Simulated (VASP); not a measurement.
# B3Rh (P6/mmm) in VASP: a series of runs

B3Rh is run at these levels: PBE; tasks: single point, relaxation of cell and atoms.

All numbers are computed with VASP 6.6.1; they aren't measurements. Logs are shortened: lines on timing, memory, paths and dates and some standing lists are left out, and cuts for length are marked.

## 1. The cell of the first run

The structure is hexagonal, space group P6/mmm (No. 191). Conventional cell: a = 3.051 Å, b = 3.051 Å, c = 4.345 Å, α = 90.00°, β = 90.00°, γ = 120.00°. Within 2.3 Å of B (site symmetry -6m2) lie 6 B at 1.76 Å. Within 2.3 Å of B (site symmetry 6/mmm) lie 6 B at 1.76 Å and 2 Rh at 2.17 Å. Rh (site symmetry 6/mmm) has 14 B at 2.17 to 2.80 Å within 2.9 Å.

The cell was generated, and may not be a known phase.

## 2. Single point, PBE

Input file INCAR:

```
SYSTEM = B3Rh
PREC = Accurate
ENCUT = 500
EDIFF = 1E-6
ISMEAR = 0
SIGMA = 0.1
LREAL = .False.
LASPH = .True.
NELM = 120
ALGO = Normal
ISIF = 2
LWAVE = .False.
LCHARG = .False.
GGA = PE
NBANDS = 20
GGA_COMPAT = .False.
```

Input file KPOINTS:

```
Automatic mesh
0
Gamma
  18 18 10
  0 0 0
```

Input file POSCAR:

```
B3Rh
1.0
    3.0510910238      0.0000000000      0.0000000000
   -1.5255455119      2.6423223359      0.0000000000
    0.0000000000      0.0000000000      4.3447015568
B Rh
3 1
Direct
    0.3333333333      0.6666666667      0.0000000000
    0.6666666667      0.3333333333      0.0000000000
    0.0000000000      0.0000000000      0.0000000000
    0.0000000000      0.0000000000      0.5000000000
```

Potentials or basis: VASP PAW PBE potentials, release 64 (B, Rh_pv).

On the command line:

```sh
> cat potpaw_PBE.64/B/POTCAR potpaw_PBE.64/Rh_pv/POTCAR > POTCAR
> mpirun -np 1 vasp_std > vasp.out
```

OUTCAR:

```text
SYSTEM = B3Rh
   PREC = Accurate
   ENCUT = 500
   EDIFF = 1E-6
   ISMEAR = 0
   LREAL = .False.
   LASPH = .True.
   NELM = 120
   ISIF = 2
   GGA = PE

 ion  position               nearest neighbor table
   1  0.333  0.667  0.000-   3 1.76   2 1.76   2 1.76   3 1.76   3 1.76   2 1.76
   2  0.667  0.333  0.000-   1 1.76   3 1.76   1 1.76   3 1.76   3 1.76   1 1.76
   3  0.000  0.000  0.000-   1 1.76   2 1.76   2 1.76   1 1.76   2 1.76   1 1.76   4 2.17   4 2.17

   4  0.000  0.000  0.500-   3 2.17   3 2.17

  LATTYP: Found a hexagonal cell.
 ALAT       =     3.0510910238
 C/A-ratio  =     1.4239829369

  Lattice vectors:

 A1 = (   3.0510910238,   0.0000000000,   0.0000000000)
 A2 = (  -1.5255455119,   2.6423223359,   0.0000000000)
 A3 = (   0.0000000000,   0.0000000000,   4.3447015568)

Analysis of symmetry for initial positions (statically):
=====================================================================
 Subroutine PRICEL returns:
 Original cell was already a primitive cell.

 Routine SETGRP: Setting up the symmetry group for a
 hexagonal supercell.

 Subroutine GETGRP returns: Found 24 space group operations
 (whereof 24 operations were pure point group operations)
 out of a pool of 24 trial point group operations.

The static configuration has the point symmetry D_6h.

Analysis of symmetry for dynamics (positions and initial velocities):
=====================================================================
 Subroutine PRICEL returns:
 Original cell was already a primitive cell.

 Routine SETGRP: Setting up the symmetry group for a
 hexagonal supercell.

 Subroutine GETGRP returns: Found 24 space group operations
 (whereof 24 operations were pure point group operations)
 out of a pool of 24 trial point group operations.

The dynamic configuration has the point symmetry D_6h.

 Subroutine INISYM returns: Found 24 space group operations
 (whereof 24 operations are pure point group operations),
 and found     1 'primitive' translations

----------------------------------------------------------------------------------------

                                     Primitive cell

  volume of cell :      35.0268

  direct lattice vectors                    reciprocal lattice vectors
     3.051091024  0.000000000  0.000000000     0.327751612  0.189227481  0.000000000
    -1.525545512  2.642322336  0.000000000     0.000000000  0.378454962  0.000000000
     0.000000000  0.000000000  4.344701557     0.000000000  0.000000000  0.230165407

  length of vectors
     3.051091024  3.051091024  4.344701557     0.378454962  0.378454962  0.230165407

  position of ions in fractional coordinates (direct lattice)
     0.333333333  0.666666667  0.000000000
     0.666666667  0.333333333  0.000000000
     0.000000000  0.000000000  0.000000000
     0.000000000  0.000000000  0.500000000

  ion indices of the primitive-cell ions
   primitive index   ion index
                 1           1
                 2           2
                 3           3
                 4           4

----------------------------------------------------------------------------------------

 KPOINTS: Automatic mesh

Automatic generation of k-mesh.
 Grid dimensions read from file:
 generate k-points for:   18   18   10

 Generating k-lattice:

  Cartesian coordinates                     Fractional coordinates (reciprocal lattice)
     0.018208423  0.010512638  0.000000000     0.055555556  0.000000000  0.000000000
     0.000000000  0.021025276  0.000000000     0.000000000  0.055555556  0.000000000
     0.000000000  0.000000000  0.023016541     0.000000000  0.000000000  0.100000000

  Length of vectors
     0.021025276  0.021025276  0.023016541

  Shift w.r.t. Gamma in fractional coordinates (k-lattice)
     0.000000000  0.000000000  0.000000000

 Subroutine IBZKPT returns following result:
 ===========================================

 Found    222 irreducible k-points:

 Following reciprocal coordinates:
            Coordinates               Weight
  0.000000  0.000000  0.000000      1.000000
  0.055556  0.000000  0.000000      6.000000
  0.111111  0.000000  0.000000      6.000000
  0.166667  0.000000  0.000000      6.000000
  0.222222  0.000000  0.000000      6.000000
  0.277778  0.000000  0.000000      6.000000
[... 16 lines left out ...]
  0.333333  0.111111  0.000000     12.000000
  0.388889  0.111111  0.000000     12.000000
 [... further k-points ...]
   k-points           NKPTS =    222   k-points in BZ     NKDIM =    222   number of bands    NBANDS=     20
   number of dos      NEDOS =    301   number of ions     NIONS =      4
   total plane-waves  NPLWV =  18432
   dimension x,y,z NGX =    24 NGY =   24 NGZ =   32
   dimension x,y,z NGXF=    48 NGYF=   48 NGZF=   64
   ions per type =               3   1
   NGX,Y,Z   is equivalent  to a cutoff of  13.08, 13.08, 12.24 a.u.
   NGXF,Y,Z  is equivalent  to a cutoff of  26.15, 26.15, 24.49 a.u.
 SYSTEM =  B3Rh
   PREC   = accura    normal or accurate (medium, high low for compatibility)
   ISTART =      0    job   : 0-new  1-cont  2-samecut
   ICHARG =      2    charge: 1-file 2-atom 10-const
   ISPIN  =      1    spin polarized calculation?
   LNONCOLLINEAR =      F non collinear calculations
   LSORBIT =      F    spin-orbit coupling
   LASPH  =      T    aspherical Exc in radial PAW
   ENCUT  =  500.0 eV  36.75 Ry    6.06 a.u.   5.56  5.56  7.92*2*pi/ulx,y,z
   NELM   =    120;   NELMIN=  2; NELMDL= -5     # of ELM steps
   EDIFF  = 0.1E-05   stopping-criterion for ELM
   LREAL  =      F    real-space projection
   EDIFFG = 0.1E-04   stopping-criterion for IOM
   NSW    =      0    number of steps for IOM
   IBRION =     -1    ionic relax: 0-MD 1-quasi-New 2-CG
   NFREE  =      0    steps in history (QN), initial steepest desc. (CG)
   ISIF   =      2    stress and relaxation
   ISYM   =      2    0-nonsym 1-usesym 2-fastsym
   POTIM  = 0.5000    time-step for ionic-motion
   TEBEG  =    0.0;   TEEND  =   0.0 temperature during run
   PSTRESS=    0.0 pullay stress
   NELECT =      24.0000    total number of electrons
   NUPDOWN=      -1.0000    fix difference up-down
   EMIN   =  10.00;   EMAX   =-10.00  energy-range for DOS
   EFERMI =   0.00;   METHOD = LEGACY
   ISMEAR =     0;   SIGMA  =   0.10  broadening in eV -4-tet -1-fermi 0-gaus
   EFERMI_NEDOS =   21; number of points for ismear=-14 and -15
   IALGO  =     38    algorithm
   IMIX   =      4    mixing-type and parameters
     AMIX     =   0.40;   BMIX     =  1.00
     AMIX_MAG =   1.60;   BMIX_MAG =  1.00
  volume/ion in A,a.u.               =       8.76        59.09
  Fermi-wavevector in a.u.,A,eV,Ry     =   1.443261  2.727368 28.340976  2.083003
  Thomas-Fermi vector in A             =   2.561689
   LORBIT       =      0    0 simple, 1 ext, 2 COOP (PROOUT), +10 PAW based schemes
   GGA     = PE    functional components
   LHFCALC =     F    Hartree Fock is set to
   AEXX    =    0.0000 exact exchange contribution
   IVDW    =     0    specifies the selected vdW correction
   LEPSILON=     F    determine dielectric tensor
   LRPA    =     F    only Hartree local field effects (RPA)
 non-spin polarized calculation
 Gauss-broadening in eV      SIGMA  =   0.10
  energy-cutoff  :      500.00
  volume of cell :       35.03
 maximum number of plane-waves:       916
 NGX is ok and might be reduce to    24

 number of electron      24.0000005 magnetization

 Free energy of the ion-electron system (eV)
  ---------------------------------------------------
  ext. energy  EPLUGINS =         0.00000000
  ---------------------------------------------------
  free energy    TOTEN  =       -24.79175463 eV

  energy without entropy =      -24.77951254  energy(sigma->0) =      -24.78563359

 E-fermi :   9.6045     XC(G=0): -12.6462

 val. band max:        9.5949187605   @ k =   0.3333   0.1667   0.4000
 cond. band min:       9.6084492349   @ k =   0.5000   0.0000   0.5000
 fundamental gap:      0.0135304745
 Fermi energy:         9.6045087252

 k-point     1 :       0.0000    0.0000    0.0000
  band No.  band energies     occupation
      1     -36.7535      2.00000
      2     -36.2295      2.00000
      3     -36.2295      2.00000
      4      -7.6625      2.00000
      5       1.6783      2.00000
      6       4.9704      2.00000
[... 12 lines left out ...]
     19      18.0408      0.00000
     20      24.1560      0.00000

 k-point     2 :       0.0556    0.0000    0.0000
  band No.  band energies     occupation
      1     -36.7529      2.00000
      2     -36.2341      2.00000
      3     -36.2306      2.00000
      4      -7.6151      2.00000
      5       1.7220      2.00000
      6       4.6036      2.00000
[... 12 lines left out ...]
     19      18.1126      0.00000
     20      24.1877      0.00000

 k-point     3 :       0.1111    0.0000    0.0000
  band No.  band energies     occupation
      1     -36.7511      2.00000
      2     -36.2472      2.00000
      3     -36.2339      2.00000
      4      -7.4732      2.00000
      5       1.8522      2.00000
      6       3.4353      2.00000
[... 12 lines left out ...]
     19      18.3317      0.00000
     20      24.2780      0.00000

 k-point     4 :       0.1667    0.0000    0.0000
  band No.  band energies     occupation
      1     -36.7484      2.00000
      2     -36.2673      2.00000
      3     -36.2389      2.00000
      4      -7.2376      2.00000
      5       2.0656      2.00000
      6       2.2348      2.00000
[... 429 lines left out ...]
 k-point    23 :       0.3333    0.1111    0.0000
  band No.  band energies     occupation
      1     -36.7348      2.00000
      2     -36.3589      2.00000
      3     -36.2726      2.00000
      4      -5.2537      2.00000
      5      -2.0310      2.00000
      6       0.4132      2.00000
[... 12 lines left out ...]
     19      21.7192      0.00000
     20      22.4937      0.00000

 k-point    24 :       0.3889    0.1111    0.0000
  band No.  band energies     occupation
      1     -36.7332      2.00000
      2     -36.3701      2.00000
      3     -36.2767      2.00000
      4      -4.5847      2.00000
      5      -2.9350      2.00000
      6       0.2414      2.00000
[... 12 lines left out ...]
     19      21.4868      0.00000
     20      21.7596      0.00000

 [... further k-points ...]

------------------------ aborting loop because EDIFF is reached ----------------------------------------

  FORCE on cell =-STRESS in cart. coord.  units (eV):
  Direction    XX          YY          ZZ          XY          YZ          ZX
  --------------------------------------------------------------------------------------
  -------------------------------------------------------------------------------------
  Total       -0.0165562     -0.0165562      0.0504839      0.0000000     -0.0000000     -0.0000000
  in kB       -0.7573023     -0.7573023      2.3092058      0.0000000     -0.0000000     -0.0000000
  external PRESSURE =       0.2648670 kB  Pullay stress =       0.0000000 kB

 VOLUME and BASIS-vectors are now :
 -----------------------------------------------------------------------------
  energy-cutoff  :      500.00
  volume of cell :       35.03
      direct lattice vectors                 reciprocal lattice vectors
     3.051091024  0.000000000  0.000000000     0.327751612  0.189227481  0.000000000
    -1.525545512  2.642322336  0.000000000     0.000000000  0.378454962  0.000000000
     0.000000000  0.000000000  4.344701557     0.000000000  0.000000000  0.230165407

 POSITION                                       TOTAL-FORCE (eV/Angst)
 -----------------------------------------------------------------------------------
     -0.00000      1.76155      0.00000        -0.000000      0.000000      0.000000
      1.52555      0.88077      0.00000         0.000000      0.000000      0.000000
      0.00000      0.00000      0.00000         0.000000      0.000000      0.000000
      0.00000      0.00000      2.17235         0.000000      0.000000      0.000000
 -----------------------------------------------------------------------------------
    total drift:                                0.000000      0.000000      0.000000

  FREE ENERGIE OF THE ION-ELECTRON SYSTEM (eV)
  ---------------------------------------------------
  free  energy   TOTEN  =       -24.7917546333 eV

  energy  without entropy=      -24.7795125415  energy(sigma->0) =      -24.78563359
```

It took 2.2 min on 1 thread of Intel Xeon 8481C, shared host; peak memory 0.25 GiB.

Results:

- Free energy: -24.7918 eV
- Pressure: 0.0 GPa
- Band gap on the k mesh: zero (bands 12 and 13 overlap by 2.50 eV)

## 3. Single point, PBE

This run uses another cell than the first one, of 9.76 Å³/atom.

Input file INCAR:

```
SYSTEM = B3Rh
PREC = Accurate
ENCUT = 500
EDIFF = 1E-6
ISMEAR = 0
SIGMA = 0.1
LREAL = .FALSE.
LASPH = .TRUE.
NELM = 120
ALGO = Normal
ISIF = 2
LWAVE = .FALSE.
LCHARG = .FALSE.
GGA = PE
NBANDS = 20
GGA_COMPAT = .FALSE.
```

Input file KPOINTS:

```
regular mesh
0
G
  6 6 4
  0 0 0
```

Input file POSCAR:

```
B3Rh
1.0
    2.8649418900      0.0000000000      0.0000000000
   -1.4324709500      2.4811124600      0.0000000000
    0.0000000000      0.0000000000      5.4932140800
B Rh
3 1
Direct
    0.3333333300      0.6666666700      0.0000000000
    0.6666666700      0.3333333300      0.0000000000
    0.0000000000      0.0000000000      0.0000000000
    0.0000000000      0.0000000000      0.5000000000
```

Potentials or basis: VASP PAW PBE potentials, release 64 (B, Rh_pv).

On the command line:

```sh
> cat potpaw_PBE.64/B/POTCAR potpaw_PBE.64/Rh_pv/POTCAR > POTCAR
> mpirun -np 1 vasp_std > vasp.out
```

Run time: 14 s. Hardware: 1 thread of Intel Xeon 8481C, shared host; peak memory 0.16 GiB.

Results (log left out):

- Free energy: -23.4772 eV
- Pressure: 8.2 GPa
- Band gap on the k mesh: zero (bands 12 and 13 overlap by 2.40 eV)

Stress tensor (GPa, compression positive):
```
 21.79   0.00   0.00
  0.00  21.79   0.00
  0.00   0.00 -19.12
```

Levels at points of the mesh, in eV from the Fermi level:
```tsv
k point	band 9	band 10	band 11	band 12	band 13	band 14	band 15	band 16
(0.00, 0.00, 0.00)	-3.69	-3.69	-1.63	-1.63	-1.56	-0.07	-0.07	6.40
(0.50, 0.00, 0.00)	-3.13	-0.88	-0.58	-0.32	0.85	1.94	2.43	5.74
(0.00, 0.00, 0.50)	-3.70	-3.70	-1.66	-1.66	0.02	0.02	0.91	2.13
(0.50, 0.00, 0.50)	-3.28	-2.47	-0.48	0.85	1.02	1.67	4.32	6.08
```

Caveat: the k points lie up to 0.42 Å⁻¹ apart, too coarse for converged energies and pressures of a metal.

## 4. Relaxation of cell and atoms, PBE

This run uses another cell than the first one, of 9.76 Å³/atom.

Input file INCAR:

```
ALGO = Normal
EDIFF = 1E-7
EDIFFG = -0.04
ENCUT = 500
GGA = PE
GGA_COMPAT = F
IBRION = 2
ISIF = 3
ISMEAR = 0
LASPH = T
LCHARG = F
LREAL = F
LWAVE = F
NELM = 120
NELMIN = 4
NSW = 90
PREC = Accurate
SIGMA = 0.1
```

Input file KPOINTS:

```
k-points
0
Gamma
  6 6 4
```

POSCAR is that of step 3.

On the command line:

```sh
> cat potpaw_PBE.64/B/POTCAR potpaw_PBE.64/Rh_pv/POTCAR > POTCAR
> mpirun -np 1 vasp_std > vasp.out
```

Run time: 2.6 min. Hardware: 1 thread of Intel Xeon 8481C, shared host; peak memory 0.17 GiB.

Results (log left out):

| Quantity | Value |
| --- | --- |
| Free energy | -24.8451 eV |
| Relaxed volume | 8.77 Å³/atom |
| Relaxed cell | a = 3.054 Å, b = 3.054 Å, c = 4.346 Å, α = 90.00°, β = 90.00°, γ = 120.00° |
| Space group after relaxing (to 0.1 Å) | P6/mmm (No. 191) |
| Energy gained by relaxing | 342.0 meV/atom |
| Ionic steps | 12 |
| Pressure after relaxing | 0.1 GPa |
| Band gap on the k mesh | zero (bands 12 and 13 overlap by 2.52 eV) |

Stress tensor (GPa, compression positive):
```
 0.36  0.00  0.00
 0.00  0.36  0.00
 0.00  0.00 -0.54
```

Step by step:
```
step  energy change (eV)  largest force (eV/Å)  pressure (GPa)  volume (Å³)
   1              0.0000                0.0000            8.19        39.05
   2             -0.4926                0.0000          -17.17        41.74
   3             -0.4986                0.0000          -18.37        41.92
   4             -0.9503                0.0000          -18.20        39.91
   5              0.3302                0.0000           28.89        33.05
   6             -1.1510                0.0000          -16.31        38.72
   7             -1.2561                0.0000           -9.57        36.78
   8             -1.2621                0.0000          -12.38        37.39
   9             -1.3665                0.0000           -1.74        35.39
  10             -1.3676                0.0000           -0.40        35.18
  11             -1.3676                0.0000           -0.14        35.13
  12             -1.3679                0.0000            0.06        35.10
```

Final structure:
```cif
data_structure
_symmetry_space_group_name_H-M 'P 1'
_symmetry_Int_Tables_number 1
_cell_length_a 3.0537
_cell_length_b 3.0537
_cell_length_c 4.3461
_cell_angle_alpha 90.000
_cell_angle_beta 90.000
_cell_angle_gamma 120.000
_cell_volume 35.10
loop_
_atom_site_label
_atom_site_type_symbol
_atom_site_fract_x
_atom_site_fract_y
_atom_site_fract_z
_atom_site_occupancy
B1 B 0.33333 0.66667 0.00000 1
B2 B 0.66667 0.33333 0.00000 1
B3 B 0.00000 0.00000 0.00000 1
Rh1 Rh 0.00000 0.00000 0.50000 1
```

Levels at points of the mesh, in eV from the Fermi level:
```tsv
k point	band 8	band 9	band 10	band 11	band 12	band 13	band 14	band 15	band 16
(0.00, 0.00, 0.00)	-4.02	-3.68	-3.68	-1.49	-1.49	-1.45	-1.45	-0.25	6.59
(0.50, 0.00, 0.00)	-4.27	-3.02	-1.94	-1.50	-0.05	1.74	1.96	2.50	4.15
(0.00, 0.00, 0.50)	-4.48	-3.66	-3.66	-2.04	-2.04	-0.01	-0.01	5.00	6.08
(0.50, 0.00, 0.50)	-4.12	-3.99	-1.96	-1.00	-0.05	-0.03	1.60	5.73	6.99
```

Caveat: the k points lie up to 0.40 Å⁻¹ apart in the final cell, too coarse for converged energies and pressures of a metal; a cell axis changed by over 15 % at a fixed basis, so the end point is rough.

## 5. Overview

| task | cell | k mesh | gap on the mesh (eV) | pressure (GPa) |
| --- | --- | --- | --- | --- |
| single point | a = 3.051, b = 3.051, c = 4.345 Å, angles 90.0, 90.0, 120.0°, 4 atoms | 18 × 18 × 10 | none | 0.0 |
| single point | a = 2.865, b = 2.865, c = 5.493 Å, angles 90.0, 90.0, 120.0°, 4 atoms | 6 × 6 × 4 | none | 8.2 |
| relaxation of cell and atoms | relaxed from a = 2.865, b = 2.865, c = 5.493 Å, angles 90.0, 90.0, 120.0°, 4 atoms | 6 × 6 × 4 | none | 0.1 |

Alike in all rows: level PBE; potentials or basis VASP PAW PBE potentials, release 64 (B, Rh_pv); no spin polarisation; cutoff (eV) 500; smearing gaussian 0.1 eV.

Caveats: some runs use coarse meshes; a cell axis changed by over 15 % at a fixed basis, so the end point is rough (at least some runs).

Absolute energies hang on the potentials; compare differences alone.

The gap in the log of VASP goes by the Fermi energy; the results here count the filled bands.